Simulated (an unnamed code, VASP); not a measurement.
**One calculation of Ti3H, two programs**

```
CELL_PARAMETERS angstrom
4.60374 0.00000 0.00000
-2.30187 3.98696 0.00000
0.00000 0.00000 22.49682
ATOMIC_POSITIONS crystal
Ti 0.66667 0.33333 0.17780
Ti 0.33333 0.66667 0.21957
Ti 0.00000 0.00000 0.26135
Ti 0.66667 0.33333 0.29805
Ti 0.33333 0.66667 0.33046
Ti 0.00000 0.00000 0.37769
H 0.37173 0.00000 0.42614
H 0.62827 0.00000 0.42614
```

Alike in both runs: task single point; functional PBE; k mesh 6 × 6 × 1; occupations gaussian, width 0.1 eV; no spin polarisation.

|  | VASP | unnamed code |
| --- | --- | --- |
| version | VASP 6.6.1 | unnamed code |
| potentials or method | VASP PAW PBE potentials, release 64 (Ti_sv, H) | scalar-relativistic, plane waves, PAW |
| plane-wave cutoff (eV) | 520 | 420 |
| valence electrons in the cell | 74 | 74 |

|  | VASP | unnamed code | unnamed code less VASP |
| --- | --- | --- | --- |
| gap on the k mesh at the Fermi level (eV) | none | none | - |
| rms of the force components (eV/Å) | 0.481 | 0.483 | +0.0023 |

Atom by atom the forces differ by 0.006 eV/Å (rms over components). A gap of «none» marks a metal or a gap that the smearing closes.

Cost of the runs:

- unnamed code: 44 s of wall time on 1 thread of an Arm Neoverse V1, started by `dft run input.yaml --threads 1 --pin off --max-ram 3072MiB --backend cpu --events-out ev --progress --plain --runs-dir out`.

Each time is that of a single run on a host shared with other jobs, which can slow it. A time includes anything else that the run computed. The unnamed code was a development build.
